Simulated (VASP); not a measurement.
Set up this calculation in VASP 6.6.1, as the native input.

| Item | Value |
| --- | --- |
| Task | relaxation of cell and atoms |
| Functional | RPBE |
| Potentials or basis | VASP PAW PBE potentials, release 64 (Co, Fe) |
| Cutoff | 400 eV |
| k mesh | 10 × 10 × 10 |
| Occupations | gaussian, width 0.07 eV |
| Spin | collinear spin, ferromagnetic start |
| Starting moments | [2.0, 3.0] μB |
| Tolerance level | standard |
| Purpose | cell |
| Passes | 2 |
| Further INCAR settings | ALGO = Normal; EDIFF = 1e-06 |

The system is FeCo.

```
Co Fe
1.0
     2.88529    0.00000    0.00000
     0.00000    2.88529    0.00000
     0.00000    0.00000    2.88529
Co Fe
1 1
Direct
  0.00000 0.00000 0.00000
  0.50000 0.50000 0.50000
```

These files were run (other wordings do the same):

POSCAR

```
FeCo
1.0
    2.8852889685      0.0000000000      0.0000000000
    0.0000000000      2.8852889685      0.0000000000
    0.0000000000      0.0000000000      2.8852889685
Co Fe
1 1
Direct
    0.0000000000      0.0000000000      0.0000000000
    0.5000000000      0.5000000000      0.5000000000
```

INCAR.step1

```
SYSTEM = FeCo
GGA = RP
ISPIN = 2
MAGMOM = 2 3
LORBIT = 11
ISMEAR = 0
SIGMA = 0.07
LWAVE = .False.
LCHARG = .False.
NSW = 80
PREC = Accurate
LASPH = .True.
LREAL = .False.
ALGO = Normal
EDIFF = 1E-6
NELM = 200
GGA_COMPAT = .False.
IBRION = 2
ISIF = 3
EDIFFG = -0.005
NELMIN = 4
ENCUT = 400
LMAXMIX = 4
KPAR = 2
POTIM = 0.5
```

INCAR.step3

```
SYSTEM = FeCo
GGA = RP
ISPIN = 2
MAGMOM = 2 3
LORBIT = 11
ISMEAR = 0
SIGMA = 0.07
LWAVE = .False.
LCHARG = .False.
PREC = Accurate
LASPH = .True.
LREAL = .False.
ALGO = Normal
EDIFF = 1E-6
NELM = 200
GGA_COMPAT = .False.
ISIF = 2
ENCUT = 400
LMAXMIX = 4
KPAR = 2
```

KPOINTS

```
Automatic mesh
0
Gamma
  10 10 10
  0 0 0
```

Potentials or basis: VASP PAW PBE potentials, release 64 (Co, Fe).

The run is started by

```bash
$ cat potpaw_PBE.64/Co/POTCAR potpaw_PBE.64/Fe/POTCAR > POTCAR
$ cp INCAR.step1 INCAR
$ cp POSCAR.step1 POSCAR
$ mpirun -np 2 vasp_std > vasp.out
$ cp CONTCAR POSCAR
$ mpirun -np 2 vasp_std > vasp.out
$ cp CONTCAR POSCAR
$ cp INCAR.step3 INCAR
$ mpirun -np 2 vasp_std > vasp.out
```

It gave:

- Relaxed volume: 11.82 Å³/atom
- Relaxed cell: a = 2.870 Å, b = 2.870 Å, c = 2.870 Å, α = 90.00°, β = 90.00°, γ = 90.00°
- Space group after relaxing (to 0.1 Å): Pm-3m (No. 221)
- Energy gained by relaxing: 0.9 meV/atom
- Ionic steps: 4
- Pressure after relaxing: 0.0 GPa
- Net moment: 4.62 μB per cell
- Site moments: Co +1.79; Fe +2.85 μB
- Valence electrons inside the program's atomic spheres: Co 8.19; Fe 7.09

Caveat: the PAW data sets were made with another functional, which shifts forces and pressure a little.

It took 66 s on 2 MPI ranks on Intel(R) Xeon(R) Platinum 8259CL CPU @ 2.50GHz (Skylake/Cascade Lake), with other jobs on the host, peak memory 0.14 GiB a rank.
